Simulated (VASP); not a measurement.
Input of a VASP 6.6.1 run:

File POSCAR:

```
C
1.0
   -1.1840705558      1.1840705558      1.1840705558
    1.1840705558     -1.1840705558      1.1840705558
    1.1840705558      1.1840705558     -1.1840705558
C
1
Direct
    0.0000000000      0.0000000000      0.0000000000
```

INCAR.step1

```
PREC = Accurate ; ENCUT = 660
ISMEAR = -1 ; SIGMA = 0.03
LREAL = False ; LASPH = True
NELM = 120 ; NBANDS = 8
GGA = PE ; ALGO = Normal
EDIFF = 1E-5 ; LWAVE = True
LCHARG = False ; GGA_COMPAT = False
```

Contents of INCAR.step2:

```
PREC = Accurate ; ENCUT = 660
EDIFF = 1E-6 ; ISMEAR = -1
SIGMA = 0.03 ; LREAL = False
LASPH = True ; NELM = 120
ALGO = Normal ; ISIF = 2
LWAVE = False ; LCHARG = True
METAGGA = R2SCAN ; LMIXTAU = True
LELF = True ; LVHAR = True
NBANDS = 8 ; ISTART = 1
GGA_COMPAT = False
```

KPOINTS

```
Automatic mesh
0
Gamma
  16 16 16
```

Potentials or basis: VASP PAW PBE potentials, release 64 (C).

Launch:

```console
$ cat potpaw_PBE.64/C/POTCAR > POTCAR
$ cp INCAR.step1 INCAR
$ mpirun -np 1 vasp_std > vasp.out
$ cp INCAR.step2 INCAR
$ mpirun -np 1 vasp_std > vasp.out
```

Problem. Predict the pressure.

Solution. 3.1 GPa.

Problem. What does it give for the band gap on the k mesh?

Solution. Zero (band 2 reaches 18.47 eV, above the bottom of band 3 at 3.49 eV).

Caveat: the PAW data sets were made with another functional, which shifts forces and pressure a little.

Cost: the r2SCAN single point behind this took 64 s (wall time) on one MPI rank of Intel Xeon 8259CL. The host was shared, so the time is rough.
